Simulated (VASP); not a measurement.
# Sr4TmSi (R-3m) in VASP: further runs

Runs on Sr4TmSi. Level: PBE. Tasks: single point, relaxation of cell and atoms.

Everything below comes from runs of VASP 6.6.1. Logs are shortened: lines on timing, memory, paths and dates and some standing lists are left out, and cuts for length are marked.

## Step 1: The cell of the first run

It takes space group R-3m (No. 166, trigonal). Conventional cell: a = 5.847 Å, b = 5.847 Å, c = 25.641 Å, α = 90.00°, β = 90.00°, γ = 120.00°. Within 4.8 Å of Sr (site symmetry 3m) lie 3 Si at 3.51 Å and 7 Sr at 3.90 to 4.52 Å and 3 Tm at 4.72 Å. Sr (site symmetry 3m) has 1 Si at 3.05 Å and 3 Tm at 3.59 Å and 3 Sr at 3.97 Å within 4.0 Å. Tm (site symmetry -3m) has 12 Sr at 3.59 to 4.72 Å within 4.8 Å. Within 4.0 Å of Si (site symmetry -3m) lie 8 Sr at 3.05 to 3.51 Å.

The cell was generated, and may not be a known phase.

## Step 2: Single point, PBE

Contents of INCAR:

```
PREC = Accurate
ENCUT = 500
EDIFF = 1E-6
ISMEAR = 0
SIGMA = 0.1
LREAL = False
LASPH = True
NELM = 200
ALGO = Normal
ISIF = 2
LWAVE = False
LCHARG = True
GGA = PE
LELF = True
LVHAR = True
NBANDS = 36
GGA_COMPAT = False
LMAXMIX = 6
```

Contents of KPOINTS:

```
Automatic mesh
0
Gamma
  6 6 6
```

Contents of POSCAR:

```
Sr4TmSi
1.0
    2.9235840878      1.6879320601      8.5470011276
   -2.9235840878      1.6879320601      8.5470011276
    0.0000000000     -3.3758641202      8.5470011276
Sr Tm Si
4 1 1
Direct
    0.7046707779      0.7046707779      0.7046707779
    0.2953292221      0.2953292221      0.2953292221
    0.8808699232      0.8808699232      0.8808699232
    0.1191300768      0.1191300768      0.1191300768
    0.5000000000      0.5000000000      0.5000000000
    0.0000000000      0.0000000000      0.0000000000
```

Potentials or basis: VASP PAW PBE potentials, release 64 (Sr_sv, Tm_3, Si), 4f in core.

Started as:

```console
$ cat potpaw_PBE.64/Sr_sv/POTCAR potpaw_PBE.64/Tm_3/POTCAR potpaw_PBE.64/Si/POTCAR > POTCAR
$ mpirun -np 1 vasp_std > vasp.out
```

OUTCAR:

```text
PREC = Accurate
   ENCUT = 500
   EDIFF = 1E-6
   ISMEAR = 0
   LREAL = False
   LASPH = True
   NELM = 200
   ISIF = 2
   GGA = PE

 ion  position               nearest neighbor table
   1  0.705  0.705  0.705-   6 3.51   6 3.51   6 3.51   2 3.90   2 3.90   2 3.90   4 3.97   4 3.97
                             4 3.97   3 4.52
   2  0.295  0.295  0.295-   6 3.51   6 3.51   6 3.51   1 3.90   1 3.90   1 3.90   3 3.97   3 3.97
                             3 3.97   4 4.52
   3  0.881  0.881  0.881-   6 3.05   5 3.59   5 3.59   5 3.59   2 3.97   2 3.97   2 3.97   4 4.16
                             4 4.16   4 4.16   1 4.52
   4  0.119  0.119  0.119-   6 3.05   5 3.59   5 3.59   5 3.59   1 3.97   1 3.97   1 3.97   3 4.16
                             3 4.16   3 4.16   2 4.52
   5  0.500  0.500  0.500-   4 3.59   4 3.59   3 3.59   3 3.59   4 3.59   3 3.59
   6  0.000  0.000  0.000-   3 3.05   4 3.05   1 3.51   1 3.51   2 3.51   2 3.51   1 3.51   2 3.51

  LATTYP: Found a trigonal (rhomboedric) cell.
 ALAT       =     9.1895422537
 COS(alpha) =     0.7975706798

  Lattice vectors:

 A1 = (   2.9235840878,   1.6879320601,   8.5470011276)
 A2 = (  -2.9235840878,   1.6879320601,   8.5470011276)
 A3 = (   0.0000000000,  -3.3758641202,   8.5470011276)

Analysis of symmetry for initial positions (statically):
=====================================================================
 Subroutine PRICEL returns:
 Original cell was already a primitive cell.

 Routine SETGRP: Setting up the symmetry group for a
 trigonal (rhombohedral) supercell.

 Subroutine GETGRP returns: Found 12 space group operations
 (whereof 12 operations were pure point group operations)
 out of a pool of 12 trial point group operations.

The static configuration has the point symmetry D_3d.

Analysis of symmetry for dynamics (positions and initial velocities):
=====================================================================
 Subroutine PRICEL returns:
 Original cell was already a primitive cell.

 Routine SETGRP: Setting up the symmetry group for a
 trigonal (rhombohedral) supercell.

 Subroutine GETGRP returns: Found 12 space group operations
 (whereof 12 operations were pure point group operations)
 out of a pool of 12 trial point group operations.

The dynamic configuration has the point symmetry D_3d.

 Subroutine INISYM returns: Found 12 space group operations
 (whereof 12 operations are pure point group operations),
 and found     1 'primitive' translations

[... 107 lines left out ...]
   NFREE  =      0    steps in history (QN), initial steepest desc. (CG)
   ISIF   =      2    stress and relaxation
   ISYM   =      2    0-nonsym 1-usesym 2-fastsym
   POTIM  = 0.5000    time-step for ionic-motion
   TEBEG  =    0.0;   TEEND  =   0.0 temperature during run
   PSTRESS=    0.0 pullay stress
   NELECT =      53.0000    total number of electrons
   NUPDOWN=      -1.0000    fix difference up-down
   EMIN   =  10.00;   EMAX   =-10.00  energy-range for DOS
   EFERMI =   0.00;   METHOD = LEGACY
   ISMEAR =     0;   SIGMA  =   0.10  broadening in eV -4-tet -1-fermi 0-gaus
   EFERMI_NEDOS =   21; number of points for ismear=-14 and -15
   IALGO  =     38    algorithm
   IMIX   =      4    mixing-type and parameters
     AMIX     =   0.40;   BMIX     =  1.00
     AMIX_MAG =   1.60;   BMIX_MAG =  1.00
  volume/ion in A,a.u.               =      42.18       284.63
  Fermi-wavevector in a.u.,A,eV,Ry     =   0.972198  1.837189 12.859817  0.945170
  Thomas-Fermi vector in A             =   2.102478
   LORBIT       =      0    0 simple, 1 ext, 2 COOP (PROOUT), +10 PAW based schemes
   GGA     = PE    functional components
   LHFCALC =     F    Hartree Fock is set to
   AEXX    =    0.0000 exact exchange contribution
   IVDW    =     0    specifies the selected vdW correction
   LEPSILON=     F    determine dielectric tensor
   LRPA    =     F    only Hartree local field effects (RPA)
 non-spin polarized calculation
 Gauss-broadening in eV      SIGMA  =   0.10
  energy-cutoff  :      500.00
  volume of cell :      253.07
 maximum number of plane-waves:      6460
 NGX is ok and might be reduce to    70

 number of electron      53.0000000 magnetization

 Free energy of the ion-electron system (eV)
  ---------------------------------------------------
  ext. energy  EPLUGINS =         0.00000000
  ---------------------------------------------------
  free energy    TOTEN  =       -15.43518646 eV

  energy without entropy =      -15.38607160  energy(sigma->0) =      -15.41062903

 E-fermi :   2.0543     XC(G=0):  -8.0300

 val. band max:        2.0480495075   @ k =   0.3333   0.3333   0.3333
 cond. band min:       2.0687006871   @ k =   0.5000   0.5000   0.3333
 fundamental gap:      0.0206511796
 Fermi energy:         2.0542930499

 k-point     1 :       0.0000    0.0000    0.0000
  band No.  band energies     occupation
      1     -34.2655      2.00000
      2     -34.2426      2.00000
      3     -33.5991      2.00000
      4     -33.5885      2.00000
      5     -24.8026      2.00000
      6     -24.7276      2.00000
[... 925 lines left out ...]
     35       4.2694      0.00000
     36       4.5234      0.00000

 [... further k-points ...]

------------------------ aborting loop because EDIFF is reached ----------------------------------------

  FORCE on cell =-STRESS in cart. coord.  units (eV):
  Direction    XX          YY          ZZ          XY          YZ          ZX
  --------------------------------------------------------------------------------------
  -------------------------------------------------------------------------------------
  Total       -0.3360368     -0.3360368      0.3969032      0.0000000      0.0000000      0.0000000
  in kB       -2.1274625     -2.1274625      2.5128095      0.0000000      0.0000000      0.0000000
  external PRESSURE =      -0.5807052 kB  Pullay stress =       0.0000000 kB

 VOLUME and BASIS-vectors are now :
 -----------------------------------------------------------------------------
  energy-cutoff  :      500.00
  volume of cell :      253.07
      direct lattice vectors                 reciprocal lattice vectors
     2.923584088  1.687932060  8.547001128     0.171022958  0.098740151  0.039000034
    -2.923584088  1.687932060  8.547001128    -0.171022958  0.098740151  0.039000034
     0.000000000 -3.375864120  8.547001128     0.000000000 -0.197480302  0.039000034

 POSITION                                       TOTAL-FORCE (eV/Angst)
 -----------------------------------------------------------------------------------
      0.00000      0.00000     18.06847         0.000000      0.000000      0.008209
      0.00000      0.00000      7.57254         0.000000     -0.000000     -0.008209
      0.00000      0.00000     22.58639         0.000000     -0.000000     -0.019057
      0.00000      0.00000      3.05461         0.000000     -0.000000      0.019057
      0.00000      0.00000     12.82050        -0.000000      0.000000      0.000000
      0.00000      0.00000      0.00000         0.000000      0.000000      0.000000
 -----------------------------------------------------------------------------------
    total drift:                               -0.000000     -0.000000      0.000000

  FREE ENERGIE OF THE ION-ELECTRON SYSTEM (eV)
  ---------------------------------------------------
  free  energy   TOTEN  =       -15.4351864597 eV

  energy  without entropy=      -15.3860715961  energy(sigma->0) =      -15.41062903
```

Wall time 14 min (1 thread of Intel Xeon Platinum 8259CL at 2.50GHz (Skylake/Cascade Lake), shared host); peak memory 0.82 GiB.

Results:

```
Free energy            : -15.4352 eV
Pressure               : -0.1 GPa
Largest force          : 0.019 eV/Å
Band gap on the k mesh : zero (an odd number of electrons rules out a gap without spin polarisation)
```

Forces in eV/Å, atoms in the order of the input:
```
Sr   0.000  0.000  0.008
Sr   0.000  0.000 -0.008
Sr   0.000  0.000 -0.019
Sr   0.000  0.000  0.019
Tm   0.000  0.000  0.000
Si   0.000  0.000  0.000
```

Caveat: spin-orbit coupling is left out, which moves the levels of the heavy elements; the 4f electrons are frozen in the core, so they carry no moment and show no levels. Spin polarisation is off, so any magnetic state and its effect on volume and gap are missing.

## Step 3: Single point, PBE (43.13 Å³/atom)

This run uses another cell than the first one, of 43.13 Å³/atom.

Contents of INCAR:

```
ALGO = Normal
EDIFF = 1E-6
ENCUT = 500
GGA = PE
GGA_COMPAT = F
ISIF = 2
ISMEAR = 0
LASPH = T
LCHARG = F
LMAXMIX = 6
LREAL = F
LWAVE = F
NBANDS = 36
NELM = 200
PREC = Accurate
SIGMA = 0.1
```

Contents of KPOINTS:

```
k-points
0
Gamma
  6 6 6
```

Contents of POSCAR:

```
Sr4TmSi
1.0
    2.9173236946      1.6843176204      8.7766338150
   -2.9173236946      1.6843176204      8.7766338150
    0.0000000000     -3.3686352408      8.7766338150
Sr Tm Si
4 1 1
Direct
    0.7050070008      0.7050070008      0.7050070008
    0.2949929992      0.2949929992      0.2949929992
    0.8821028060      0.8821028060      0.8821028060
    0.1178971940      0.1178971940      0.1178971940
    0.5000000000      0.5000000000      0.5000000000
    0.0000000000      0.0000000000      0.0000000000
```

Potentials or basis: VASP PAW PBE potentials, release 64 (Sr_sv, Tm_3, Si), 4f in core.

Started as:

```console
$ cat potpaw_PBE.64/Sr_sv/POTCAR potpaw_PBE.64/Tm_3/POTCAR potpaw_PBE.64/Si/POTCAR > POTCAR
$ mpirun -np 1 vasp_std > vasp.out
```

OUTCAR:

```text
EDIFF = 1E-6
   ENCUT = 500
   GGA = PE
   ISIF = 2
   ISMEAR = 0
   LASPH = T
   LREAL = F
   NELM = 200
   PREC = Accurate

 ion  position               nearest neighbor table
   1  0.705  0.705  0.705-   6 3.52   6 3.52   6 3.52   2 3.93   2 3.93   2 3.93   4 3.97   4 3.97
                             4 3.97   3 4.66
   2  0.295  0.295  0.295-   6 3.52   6 3.52   6 3.52   1 3.93   1 3.93   1 3.93   3 3.97   3 3.97
                             3 3.97   4 4.66
   3  0.882  0.882  0.882-   6 3.10   5 3.61   5 3.61   5 3.61   2 3.97   2 3.97   2 3.97   4 4.24
                             4 4.24   4 4.24   1 4.66
[... 1149 lines left out ...]
  Total       -0.7888906     -0.7888906     -0.8397587      0.0000000      0.0000000      0.0000000
  in kB       -4.8847185     -4.8847185     -5.1996877      0.0000000      0.0000000      0.0000000
  external PRESSURE =      -4.9897083 kB  Pullay stress =       0.0000000 kB

 VOLUME and BASIS-vectors are now :
 -----------------------------------------------------------------------------
  energy-cutoff  :      500.00
  volume of cell :      258.75
      direct lattice vectors                 reciprocal lattice vectors
     2.917323695  1.684317620  8.776633815     0.171389963  0.098952041  0.037979633
    -2.917323695  1.684317620  8.776633815    -0.171389963  0.098952041  0.037979633
     0.000000000 -3.368635241  8.776633815     0.000000000 -0.197904083  0.037979633

 POSITION                                       TOTAL-FORCE (eV/Angst)
 -----------------------------------------------------------------------------------
      0.00000      0.00000     18.56276         0.000000      0.000000      0.001493
      0.00000      0.00000      7.76714         0.000000     -0.000000     -0.001493
      0.00000      0.00000     23.22568         0.000000     -0.000000      0.003374
      0.00000      0.00000      3.10422         0.000000      0.000000     -0.003374
      0.00000      0.00000     13.16495         0.000000     -0.000000      0.000000
      0.00000      0.00000      0.00000         0.000000     -0.000000      0.000000
 -----------------------------------------------------------------------------------
    total drift:                               -0.000000      0.000000      0.000000

  FREE ENERGIE OF THE ION-ELECTRON SYSTEM (eV)
  ---------------------------------------------------
  free  energy   TOTEN  =       -15.4315370256 eV

  energy  without entropy=      -15.3841504112  energy(sigma->0) =      -15.40784372
```

It took 12 min on 1 thread of Intel Xeon Platinum 8259CL at 2.50GHz (Skylake/Cascade Lake), shared host; peak memory 0.84 GiB.

What came out:

```yaml
Free_energy: -15.4315 eV
Pressure: -0.5 GPa
Largest_force: 0.003 eV/Å
Band_gap_on_the_k_mesh: zero (an odd number of electrons rules out a gap without spin polarisation)
```

Forces on the atoms (eV/Å):
```
Sr   0.000  0.000  0.001
Sr   0.000  0.000 -0.001
Sr   0.000  0.000  0.003
Sr   0.000  0.000 -0.003
Tm   0.000  0.000  0.000
Si   0.000  0.000  0.000
```

Caveat: spin-orbit coupling is left out, which moves the levels of the heavy elements; the 4f electrons are frozen in the core, so they carry no moment and show no levels.

## Step 4: Single point, PBE (44.38 Å³/atom)

This run uses another cell than the first one, of 44.38 Å³/atom.

Contents of INCAR:

```
  PREC = Accurate
  ENCUT = 500
  EDIFF = 1E-6
  ISMEAR = 0
  SIGMA = 0.1
  LREAL = F
  LASPH = T
  NELM = 200
  ALGO = Normal
  ISIF = 2
  LWAVE = F
  LCHARG = T
  GGA = PE
  LELF = T
  LVHAR = T
  NBANDS = 36
  GGA_COMPAT = F
  LMAXMIX = 6
```

Contents of KPOINTS:

```
regular mesh
0
Gamma
  6 6 6
```

Contents of POSCAR:

```
Sr4TmSi
1.0
    2.9459577317      1.7008494893      8.8575341503
   -2.9459577317      1.7008494893      8.8575341503
    0.0000000000     -3.4016989789      8.8575341502
Sr Tm Si
4 1 1
Direct
    0.7049141110      0.7049141110      0.7049141110
    0.2950858890      0.2950858890      0.2950858890
    0.8823110739      0.8823110739      0.8823110739
    0.1176889261      0.1176889261      0.1176889261
    0.5000000000      0.5000000000      0.5000000000
    0.0000000000      0.0000000000      0.0000000000
```

Started as:

```console
$ cat potpaw_PBE.64/Sr_sv/POTCAR potpaw_PBE.64/Tm_3/POTCAR potpaw_PBE.64/Si/POTCAR > POTCAR
$ mpirun -np 1 vasp_std > vasp.out
```

It took 12 min on 1 thread of Intel Xeon Platinum 8259CL at 2.50GHz (Skylake/Cascade Lake), shared host; peak memory 0.82 GiB.

The run converged. Its results:

* Free energy: -15.3972 eV
* Pressure: -1.0 GPa
* Largest force: 0.006 eV/Å
* Band gap on the k mesh: zero (an odd number of electrons rules out a gap without spin polarisation)

Forces in eV/Å, atoms in the order of the input:
```
Sr   0.000  0.000  0.001
Sr   0.000  0.000 -0.001
Sr   0.000  0.000  0.006
Sr   0.000  0.000 -0.006
Tm   0.000  0.000  0.000
Si   0.000  0.000  0.000
```

Levels at points of the mesh, in eV from the Fermi level:
```csv
k point,band 23,band 24,band 25,band 26,band 27,band 28,band 29,band 30,band 31,band 32
"(0.00, 0.00, 0.00)",-1.07,-1.07,-0.20,-0.04,-0.04,0.02,0.60,0.60,0.73,0.73
"(0.50, 0.00, 0.00)",-1.30,-0.95,-0.84,-0.51,-0.19,0.28,0.68,0.77,0.79,0.92
"(0.50, 0.50, 0.00)",-1.67,-0.83,-0.79,-0.23,-0.22,0.30,0.52,0.70,0.70,1.08
"(0.50, 0.50, 0.50)",-1.12,-1.12,-0.99,0.04,0.04,0.62,0.66,0.66,0.80,0.80
```

Caveat: spin-orbit coupling is left out, which moves the levels of the heavy elements; the 4f electrons are frozen in the core, so they carry no moment and show no levels.

(Part 1 of 2 ends here.)

The gap in the log of VASP goes by the Fermi energy; the results here count the filled bands.